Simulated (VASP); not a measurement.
# TiO2 (P4_2/mnm) in VASP: notebook

The runs below take TiO2 through single point, with PBE+U.

Program: VASP 6.6.1. These are calculated values, not measurements. Logs are shortened: lines on timing, memory, paths and dates and some standing lists are left out, and cuts for length are marked.

## Step 1: The cell of the first run

The structure is tetragonal, space group P4_2/mnm (No. 136). The conventional cell has a = 4.501 Å, b = 4.501 Å, c = 3.072 Å, α = 90.00°, β = 90.00°, γ = 90.00°. Ti (site symmetry mmm) has 6 O at 1.94 to 1.97 Å within 2.6 Å. O (site symmetry m2m) has 3 Ti at 1.94 to 1.97 Å and 1 O at 2.48 Å within 2.6 Å.

## Step 2: Single point, PBE+U (biaxial strain in the a-b plane: -3.0 %, then relaxed in part)

Contents of INCAR:

```
SYSTEM = TiO2
  PREC = Accurate
  ENCUT = 520
  EDIFF = 1E-6
  ISMEAR = 0
  SIGMA = 0.02
  LREAL = .FALSE.
  LASPH = .TRUE.
  NELM = 150
  ALGO = Normal
  ISIF = 2
  LWAVE = .FALSE.
  LCHARG = .FALSE.
  LMAXMIX = 4
  LDAU = .TRUE.
  LDAUTYPE = 2
  LDAUL = 2 -1
  LDAUU = 4 0
  LDAUJ = 0 0
  LDAUPRINT = 1
  GGA = PE
  NBANDS = 33
```

Contents of KPOINTS:

```
regular mesh
0
G
  6 6 10
  0 0 0
```

Contents of POSCAR:

```
TiO2
1.0
    4.5011395094      0.0000000000      0.0000000000
    0.0000000000      4.5011395094      0.0000000000
    0.0000000000      0.0000000000      3.0720359414
Ti O
2 4
Direct
    0.5000000000      0.5000000000      0.0000000000
    0.0000000000      0.0000000000      0.5000000000
    0.6948752038      0.6948752038      0.5000000000
    0.8051247962      0.1948752038      0.0000000000
    0.1948752038      0.8051247962      0.0000000000
    0.3051247962      0.3051247962      0.5000000000
```

Potentials or basis: VASP PAW PBE potentials, release 64 (Ti_sv, O).

On the command line:

```sh
cat potpaw_PBE.64/Ti_sv/POTCAR potpaw_PBE.64/O/POTCAR > POTCAR
mpirun -np 1 vasp_std > vasp.out
```

OUTCAR:

```text
SYSTEM = TiO2
   PREC = Accurate
   ENCUT = 520
   EDIFF = 1E-6
   ISMEAR = 0
   LREAL = .FALSE.
   LASPH = .TRUE.
   NELM = 150
   ISIF = 2
   GGA = PE

 ion  position               nearest neighbor table
   1  0.500  0.500  0.000-   4 1.94   5 1.94   3 1.97   6 1.97   3 1.97   6 1.97
   2  0.000  0.000  0.500-   3 1.94   6 1.94   5 1.97   4 1.97   4 1.97   5 1.97
   3  0.695  0.695  0.500-   2 1.94   1 1.97   1 1.97
   4  0.805  0.195  0.000-   1 1.94   2 1.97   2 1.97
   5  0.195  0.805  0.000-   1 1.94   2 1.97   2 1.97
   6  0.305  0.305  0.500-   2 1.94   1 1.97   1 1.97

  LATTYP: Found a simple tetragonal cell.
 ALAT       =     4.5011395094
 C/A-ratio  =     0.6825018276

  Lattice vectors:

 A1 = (   4.5011395094,   0.0000000000,   0.0000000000)
 A2 = (   0.0000000000,   4.5011395094,   0.0000000000)
 A3 = (   0.0000000000,   0.0000000000,   3.0720359414)

Analysis of symmetry for initial positions (statically):
=====================================================================
 Subroutine PRICEL returns:
 Original cell was already a primitive cell.

 Routine SETGRP: Setting up the symmetry group for a
 simple tetragonal supercell.

 Subroutine GETGRP returns: Found 16 space group operations
 (whereof  8 operations were pure point group operations)
 out of a pool of 16 trial point group operations.

The static configuration has the point symmetry D_2h.
 The point group associated with its full space group is D_4h.

Analysis of symmetry for dynamics (positions and initial velocities):
=====================================================================
 Subroutine PRICEL returns:
 Original cell was already a primitive cell.

 Routine SETGRP: Setting up the symmetry group for a
 simple tetragonal supercell.

 Subroutine GETGRP returns: Found 16 space group operations
 (whereof  8 operations were pure point group operations)
 out of a pool of 16 trial point group operations.

The dynamic configuration has the point symmetry D_2h.
 The point group associated with its full space group is D_4h.

 Subroutine INISYM returns: Found 16 space group operations
 (whereof  8 operations are pure point group operations),
 and found     1 'primitive' translations

----------------------------------------------------------------------------------------

                                     Primitive cell

  volume of cell :      62.2402

  direct lattice vectors                    reciprocal lattice vectors
     4.501139509  0.000000000  0.000000000     0.222165964  0.000000000  0.000000000
     0.000000000  4.501139509  0.000000000     0.000000000  0.222165964  0.000000000
     0.000000000  0.000000000  3.072035941     0.000000000  0.000000000  0.325517025

  length of vectors
     4.501139509  4.501139509  3.072035941     0.222165964  0.222165964  0.325517025

  position of ions in fractional coordinates (direct lattice)
     0.500000000  0.500000000  0.000000000
     0.000000000  0.000000000  0.500000000
     0.694875204  0.694875204  0.500000000
     0.805124796  0.194875204  0.000000000
     0.194875204  0.805124796  0.000000000
     0.305124796  0.305124796  0.500000000

  ion indices of the primitive-cell ions
   primitive index   ion index
                 1           1
                 2           2
                 3           3
                 4           4
                 5           5
                 6           6

----------------------------------------------------------------------------------------

 KPOINTS: regular mesh

Automatic generation of k-mesh.
 Grid dimensions read from file:
 generate k-points for:    6    6   10

 Generating k-lattice:

  Cartesian coordinates                     Fractional coordinates (reciprocal lattice)
     0.037027661  0.000000000  0.000000000     0.166666667  0.000000000  0.000000000
     0.000000000  0.037027661  0.000000000     0.000000000  0.166666667  0.000000000
     0.000000000  0.000000000  0.032551702     0.000000000  0.000000000  0.100000000

  Length of vectors
[... 61 lines left out ...]
   ISIF   =      2    stress and relaxation
   ISYM   =      2    0-nonsym 1-usesym 2-fastsym
   POTIM  = 0.5000    time-step for ionic-motion
   TEBEG  =    0.0;   TEEND  =   0.0 temperature during run
   PSTRESS=    0.0 pullay stress
   NELECT =      48.0000    total number of electrons
   NUPDOWN=      -1.0000    fix difference up-down
   EMIN   =  10.00;   EMAX   =-10.00  energy-range for DOS
   EFERMI =   0.00;   METHOD = LEGACY
   ISMEAR =     0;   SIGMA  =   0.02  broadening in eV -4-tet -1-fermi 0-gaus
   EFERMI_NEDOS =   21; number of points for ismear=-14 and -15
   IALGO  =     38    algorithm
   IMIX   =      4    mixing-type and parameters
     AMIX     =   0.40;   BMIX     =  1.00
     AMIX_MAG =   1.60;   BMIX_MAG =  1.00
  volume/ion in A,a.u.               =      10.37        70.00
  Fermi-wavevector in a.u.,A,eV,Ry     =   1.501291  2.837028 30.665819  2.253874
  Thomas-Fermi vector in A             =   2.612681
   LORBIT       =      0    0 simple, 1 ext, 2 COOP (PROOUT), +10 PAW based schemes
 LDA+U is selected, type is set to LDAUTYPE =  2
   angular momentum for each species LDAUL =     2   -1
   U (eV)           for each species LDAUU =   4.0  0.0
   J (eV)           for each species LDAUJ =   0.0  0.0
   GGA     = PE    functional components
   LHFCALC =     F    Hartree Fock is set to
   AEXX    =    0.0000 exact exchange contribution
   IVDW    =     0    specifies the selected vdW correction
   LEPSILON=     F    determine dielectric tensor
   LRPA    =     F    only Hartree local field effects (RPA)
 non-spin polarized calculation
 Gauss-broadening in eV      SIGMA  =   0.02
  energy-cutoff  :      520.00
  volume of cell :       62.24
 maximum number of plane-waves:      1716
 NGX is ok and might be reduce to    36
   NGX = 17   NGY = 17   NGZ = 11

atom =   1  type =  1  l = 2

 onsite density matrix

spin component  1

  0.2005  0.0000  0.0892  0.0000 -0.0000
  0.0000  0.1776  0.0000  0.0818  0.0000
  0.0892  0.0000  0.1317  0.0000  0.0000
  0.0000  0.0818  0.0000  0.1776  0.0000
 -0.0000  0.0000  0.0000  0.0000  0.1049

spin component  2

  0.2005  0.0000  0.0892  0.0000 -0.0000
  0.0000  0.1776  0.0000  0.0818  0.0000
  0.0892  0.0000  0.1317  0.0000  0.0000
  0.0000  0.0818  0.0000  0.1776  0.0000
 -0.0000  0.0000  0.0000  0.0000  0.1049

 occupancies and eigenvectors

  o =  0.0705  v =  0.5658 -0.0000 -0.8245  0.0000  0.0000  0.0000  0.0000  0.0000  0.0000  0.0000      0.0000  0.0000  0.0000  0.0000  0.0000  0.0000  0.0000  0.0000  0.0000  0.0000
  o =  0.0705  v =  0.0000  0.0000  0.0000  0.0000  0.0000  0.5658 -0.0000 -0.8245  0.0000  0.0000      0.0000  0.0000  0.0000  0.0000  0.0000  0.0000  0.0000  0.0000  0.0000  0.0000
  o =  0.0959  v = -0.0000 -0.7071  0.0000  0.7071  0.0000  0.0000  0.0000  0.0000  0.0000  0.0000      0.0000  0.0000  0.0000  0.0000  0.0000  0.0000  0.0000  0.0000  0.0000  0.0000
  o =  0.0959  v =  0.0000  0.0000  0.0000  0.0000  0.0000 -0.0000 -0.7071  0.0000  0.7071  0.0000      0.0000  0.0000  0.0000  0.0000  0.0000  0.0000  0.0000  0.0000  0.0000  0.0000
  o =  0.1049  v =  0.0000  0.0000  0.0000  0.0000  0.0000 -0.0000  0.0000  0.0000 -0.0000  1.0000      0.0000  0.0000  0.0000  0.0000  0.0000  0.0000  0.0000  0.0000  0.0000  0.0000
  o =  0.1049  v = -0.0000  0.0000  0.0000 -0.0000  1.0000  0.0000  0.0000  0.0000  0.0000  0.0000      0.0000  0.0000  0.0000  0.0000  0.0000  0.0000  0.0000  0.0000  0.0000  0.0000
  o =  0.2594  v = -0.0000  0.7071 -0.0000  0.7071  0.0000  0.0000  0.0000  0.0000  0.0000  0.0000      0.0000  0.0000  0.0000  0.0000  0.0000  0.0000  0.0000  0.0000  0.0000  0.0000
  o =  0.2594  v =  0.0000  0.0000  0.0000  0.0000  0.0000 -0.0000  0.7071 -0.0000  0.7071  0.0000      0.0000  0.0000  0.0000  0.0000  0.0000  0.0000  0.0000  0.0000  0.0000  0.0000
  o =  0.2616  v =  0.0000  0.0000  0.0000  0.0000  0.0000  0.8245  0.0000  0.5658  0.0000  0.0000      0.0000  0.0000  0.0000  0.0000  0.0000  0.0000  0.0000  0.0000  0.0000  0.0000
  o =  0.2616  v =  0.8245  0.0000  0.5658  0.0000  0.0000  0.0000  0.0000  0.0000  0.0000  0.0000      0.0000  0.0000  0.0000  0.0000  0.0000  0.0000  0.0000  0.0000  0.0000  0.0000

atom =   2  type =  1  l = 2

 onsite density matrix

spin component  1

  0.2005  0.0000 -0.0892  0.0000  0.0000
  0.0000  0.1776  0.0000 -0.0818  0.0000
 -0.0892  0.0000  0.1317  0.0000  0.0000
  0.0000 -0.0818  0.0000  0.1776  0.0000
  0.0000  0.0000  0.0000  0.0000  0.1049

spin component  2

  0.2005  0.0000 -0.0892  0.0000  0.0000
  0.0000  0.1776  0.0000 -0.0818  0.0000
 -0.0892  0.0000  0.1317  0.0000  0.0000
  0.0000 -0.0818  0.0000  0.1776  0.0000
  0.0000  0.0000  0.0000  0.0000  0.1049

 occupancies and eigenvectors

  o =  0.0705  v = -0.5658 -0.0000 -0.8245  0.0000  0.0000  0.0000  0.0000  0.0000  0.0000  0.0000      0.0000  0.0000  0.0000  0.0000  0.0000  0.0000  0.0000  0.0000  0.0000  0.0000
  o =  0.0705  v =  0.0000  0.0000  0.0000  0.0000  0.0000 -0.5658 -0.0000 -0.8245  0.0000  0.0000      0.0000  0.0000  0.0000  0.0000  0.0000  0.0000  0.0000  0.0000  0.0000  0.0000
  o =  0.0959  v =  0.0000  0.7071  0.0000  0.7071  0.0000  0.0000  0.0000  0.0000  0.0000  0.0000      0.0000  0.0000  0.0000  0.0000  0.0000  0.0000  0.0000  0.0000  0.0000  0.0000
  o =  0.0959  v =  0.0000  0.0000  0.0000  0.0000  0.0000  0.0000  0.7071  0.0000  0.7071  0.0000      0.0000  0.0000  0.0000  0.0000  0.0000  0.0000  0.0000  0.0000  0.0000  0.0000
  o =  0.1049  v = -0.0000  0.0000 -0.0000  0.0000 -1.0000  0.0000  0.0000  0.0000  0.0000  0.0000      0.0000  0.0000  0.0000  0.0000  0.0000  0.0000  0.0000  0.0000  0.0000  0.0000
  o =  0.1049  v =  0.0000  0.0000  0.0000  0.0000  0.0000 -0.0000  0.0000 -0.0000  0.0000 -1.0000      0.0000  0.0000  0.0000  0.0000  0.0000  0.0000  0.0000  0.0000  0.0000  0.0000
  o =  0.2594  v =  0.0000  0.0000  0.0000  0.0000  0.0000  0.0000  0.7071  0.0000 -0.7071  0.0000      0.0000  0.0000  0.0000  0.0000  0.0000  0.0000  0.0000  0.0000  0.0000  0.0000
  o =  0.2594  v =  0.0000  0.7071  0.0000 -0.7071  0.0000  0.0000  0.0000  0.0000  0.0000  0.0000      0.0000  0.0000  0.0000  0.0000  0.0000  0.0000  0.0000  0.0000  0.0000  0.0000
  o =  0.2616  v = -0.8245 -0.0000  0.5658  0.0000  0.0000  0.0000  0.0000  0.0000  0.0000  0.0000      0.0000  0.0000  0.0000  0.0000  0.0000  0.0000  0.0000  0.0000  0.0000  0.0000
  o =  0.2616  v =  0.0000  0.0000  0.0000  0.0000  0.0000 -0.8245 -0.0000  0.5658  0.0000  0.0000      0.0000  0.0000  0.0000  0.0000  0.0000  0.0000  0.0000  0.0000  0.0000  0.0000

 number of electron      48.0000015 magnetization

 Free energy of the ion-electron system (eV)
  ---------------------------------------------------
  ext. energy  EPLUGINS =         0.00000000
  ---------------------------------------------------
  free energy    TOTEN  =       -48.25348187 eV

  energy without entropy =      -48.25348187  energy(sigma->0) =      -48.25348187

 E-fermi :   5.4960     XC(G=0): -11.4609

 val. band max:        5.2984523830   @ k =   0.0000   0.0000   0.0000
 cond. band min:       7.6748549622   @ k =   0.0000   0.0000   0.0000
 fundamental gap:      2.3764025792
 Fermi energy:         5.4959910921

 k-point     1 :       0.0000    0.0000    0.0000
  band No.  band energies     occupation
      1     -52.7673      2.00000
      2     -52.7493      2.00000
      3     -29.0242      2.00000
      4     -29.0242      2.00000
      5     -28.8666      2.00000
      6     -28.8666      2.00000
[... 853 lines left out ...]
     32      10.4610      0.00000
     33      11.7059      0.00000

 [... further k-points ...]

------------------------ aborting loop because EDIFF is reached ----------------------------------------

  FORCE on cell =-STRESS in cart. coord.  units (eV):
  Direction    XX          YY          ZZ          XY          YZ          ZX
  --------------------------------------------------------------------------------------
  -------------------------------------------------------------------------------------
  Total        6.0968435      6.0968435      1.7606470      0.0000000      0.0000000      0.0000000
  in kB      156.9438827    156.9438827     45.3222686      0.0000000      0.0000000      0.0000000
  external PRESSURE =     119.7366780 kB  Pullay stress =       0.0000000 kB

 VOLUME and BASIS-vectors are now :
 -----------------------------------------------------------------------------
  energy-cutoff  :      520.00
  volume of cell :       62.24
      direct lattice vectors                 reciprocal lattice vectors
     4.501139509  0.000000000  0.000000000     0.222165964  0.000000000  0.000000000
     0.000000000  4.501139509  0.000000000     0.000000000  0.222165964  0.000000000
     0.000000000  0.000000000  3.072035941     0.000000000  0.000000000  0.325517025

 POSITION                                       TOTAL-FORCE (eV/Angst)
 -----------------------------------------------------------------------------------
      2.25057      2.25057      0.00000         0.000000     -0.000000     -0.000000
      0.00000      0.00000      1.53602         0.000000     -0.000000     -0.000000
      3.12773      3.12773      1.53602         0.046526      0.046526     -0.000000
      3.62398      0.87716      0.00000        -0.046526      0.046526     -0.000000
      0.87716      3.62398      0.00000         0.046526     -0.046526     -0.000000
      1.37341      1.37341      1.53602        -0.046526     -0.046526      0.000000
 -----------------------------------------------------------------------------------
    total drift:                                0.000000      0.000000     -0.000000

  FREE ENERGIE OF THE ION-ELECTRON SYSTEM (eV)
  ---------------------------------------------------
  free  energy   TOTEN  =       -48.2534818704 eV

  energy  without entropy=      -48.2534818704  energy(sigma->0) =      -48.25348187
```

Run time: 1.7 min. Hardware: 1 thread of Intel Xeon 6975P-C, shared host; peak memory 0.23 GiB.

Results:

| Item | Value |
| --- | --- |
| Free energy | -48.2535 eV |
| Pressure | 12.0 GPa |
| Largest force | 0.066 eV/Å |
| Band gap on the k mesh | 2.38 eV, direct |

Forces on the atoms (eV/Å):
```
Ti   0.000  0.000  0.000
Ti   0.000  0.000  0.000
O    0.047  0.047  0.000
O   -0.047  0.047  0.000
O    0.047 -0.047  0.000
O   -0.047 -0.047  0.000
```

Levels at points of the mesh, in eV from the valence-band top:
```csv
k point,band 21,band 22,band 23,band 24,band 25,band 26,band 27,band 28
"(0.00, 0.00, 0.00)",-0.96,-0.46,-0.46,0.00,2.38,2.69,2.79,2.84
"(0.50, 0.00, 0.00)",-2.01,-2.01,-0.79,-0.79,3.01,3.01,3.46,3.46
"(0.50, 0.50, 0.00)",-1.69,-1.69,-1.08,-1.08,2.43,2.43,2.87,2.87
"(0.00, 0.00, 0.50)",-2.54,-2.54,-1.43,-1.43,3.33,3.33,3.48,3.48
"(0.50, 0.00, 0.50)",-2.01,-2.01,-1.10,-1.10,2.39,2.39,3.42,3.42
"(0.50, 0.50, 0.50)",-1.30,-1.30,-0.68,-0.68,3.05,3.05,3.43,3.43
```

Eigenvalues of the final occupation matrices:
```
    site  spin  trace               eigenvalues
site 1 d     1   0.79  0.07 0.10 0.10 0.26 0.26
site 1 d     2   0.79  0.07 0.10 0.10 0.26 0.26
site 2 d     1   0.79  0.07 0.10 0.10 0.26 0.26
site 2 d     2   0.79  0.07 0.10 0.10 0.26 0.26
```

Caveat: the cell differs from its parent crystal (biaxial strain in the a-b plane: -3.0 %, then relaxed in part).

(Continued in part 2 of 2.)
